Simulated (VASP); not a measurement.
Set up this calculation in VASP 6.6.1, as the native input.

| Property | Result |
| --- | --- |
| Task | single point |
| Functional | PBE |
| Potentials or basis | VASP PAW PBE potentials, release 64 (Ga_d, P) |
| Cutoff | 500 eV |
| k mesh | 4 × 4 × 2 |
| Occupations | gaussian, width 0.2 eV |
| Spin | no spin polarisation |
| Dipole correction | no |
| Further INCAR settings | ALGO = Normal; EDIFF = 1e-06; NBANDS = 32 |

The structure of GaP2 lies in POSCAR:

```
GaP2
1.0
    4.2699474087      0.0000000028      0.0000000000
   -2.1349737068      3.6978829273      0.0000000000
    0.0000000000      0.0000000000      8.8817105658
Ga P
2 4
Direct
    0.3333333333      0.6666666667      0.6236964115
    0.6666666667      0.3333333333      0.1236964115
    0.3333333333      0.6666666667      0.3490815660
    0.6666666667      0.3333333333      0.8490815660
    0.3333333333      0.6666666667      0.8982981725
    0.6666666667      0.3333333333      0.3982981725
```

The cell was generated, and may not be a known phase.

The input as run:

INCAR

```
SYSTEM = GaP2
  ALGO = Normal
  EDIFF = 1E-6
  ENCUT = 500
  GGA = PE
  GGA_COMPAT = .False.
  ISIF = 2
  ISMEAR = 0
  LASPH = .True.
  LCHARG = .False.
  LREAL = .False.
  LWAVE = .False.
  NBANDS = 32
  NELM = 120
  PREC = Accurate
  SIGMA = 0.2
```

KPOINTS

```
k-points
0
Gamma
  4 4 2
  0 0 0
```

Potentials or basis: VASP PAW PBE potentials, release 64 (Ga_d, P).

Run with:

```sh
$ cat potpaw_PBE.64/Ga_d/POTCAR potpaw_PBE.64/P/POTCAR > POTCAR
$ mpirun -np 1 vasp_std > vasp.out
```

It gave:

The pressure is -0.2 GPa and the band gap on the k mesh is zero (bands 23 and 24 overlap by 1.31 eV).

Caveat: the k points lie up to 0.42 Å⁻¹ apart, too coarse for converged energies and pressures of a metal.

It took 22 s on 1 thread of Intel Xeon 8481C (shared host), peak memory 0.25 GiB.
